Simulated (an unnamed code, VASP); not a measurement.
**One calculation of MgO, two programs**

Contents of INCAR:

```
SYSTEM = MgO
ALGO     = Normal         ! electronic algorithm
EDIFF    = 1E-7           ! SCF threshold, eV
EDIFFG   = -0.01          ! ionic threshold
ENCUT    = 840            ! plane-wave cutoff, eV
GGA      = PE             ! functional
GGA_COMPAT= .False.      
IBRION   = 2              ! ionic algorithm
ISIF     = 3              ! what is computed and relaxed
ISMEAR   = 0              ! smearing method
LASPH    = .True.         ! aspherical terms in the spheres
LCHARG   = .False.        ! write CHGCAR
LREAL    = .False.        ! projectors in reciprocal space
LWAVE    = .False.        ! write WAVECAR
NELM     = 120            ! most SCF steps
NELMIN   = 4            
NSW      = 100            ! ionic steps
PREC     = Accurate       ! precision mode
SIGMA    = 0.02           ! smearing width, eV
```

The input KPOINTS:

```
k-points
0
Gamma
  6 6 8
  0 0 0
```

The input POSCAR:

```
MgO
1.0
    4.6567175106      0.0000000000      0.0000000000
    0.0000000000      4.6567175106      0.0000000000
    0.0000000000      0.0000000000      3.6032364820
Mg O
1 1
Direct
    0.5000000000      0.5000000000      0.0000000000
    0.5000000000      0.5000000000      0.5000000000
```

Input for the unnamed code:

```yaml
crystal:
  lattice:
    - [4.6567175106, 0.0, 0.0]
    - [0.0, 4.6567175106, 0.0]
    - [0.0, 0.0, 3.603236482]
  atoms:
    - { symbol: Mg, position: [0.5, 0.5, 0.0] }
    - { symbol: O, position: [0.5, 0.5, 0.5] }
basis:
  ecutwfc: 420
kpoints:
  mp_grid: { grid: [6, 6, 8] }
hamiltonian:
  xc: pbe
scf:
  occupations: { method: gaussian, width: 0.02 }
output:
  forces: true
  stress: true
  eigenvalues: true
  write_density: true
  write_potential: true
  elf: true
  volumetric_format: npy
relax:
  adjacent_minimum: "off"
  f_tol: 0.01
  max_steps: 80
  cell: { stress_tol: 0.05 }
```

Alike in both runs: task relaxation of cell and atoms; functional PBE; k mesh 6 × 6 × 8; occupations gaussian, width 0.02 eV; no spin polarisation.

```csv
,VASP,unnamed code
version,VASP 6.6.1,unnamed code
potentials or method,"VASP PAW PBE potentials, release 64 (Mg_sv, O)","scalar-relativistic, plane waves, PAW"
plane-wave cutoff (eV),840,420
valence electrons in the cell,16,16
```

|  | VASP | unnamed code | unnamed code less VASP |
| --- | --- | --- | --- |
| gap on the k mesh at the Fermi level, each at its own relaxed structure (eV) | 2.10 | 2.37 | +0.275 |
| relaxed volume (Å³/atom) | 41.38 | 50.63 | +9.256 |
| relaxed length of the cell vector where the two differ most in proportion (Å) | 4.790 | 5.299 | +0.5084 |

One of these differences is far larger than is usual between the two programs; its cause wasn't traced. The unnamed code's warnings: xc potential rough in thin density.

Cost of the runs:

- unnamed code: 50 s of wall time on 1 thread of an Arm Neoverse V2, started by `dft run input.yaml --threads 1 --pin off --max-ram 2048MiB --backend cpu --events-out ev --progress --plain --runs-dir out`.

Each time is that of a single run on a host shared with other jobs, which can slow it. The unnamed code's time covers its whole relaxation, of 17 steps. The unnamed code was a development build.
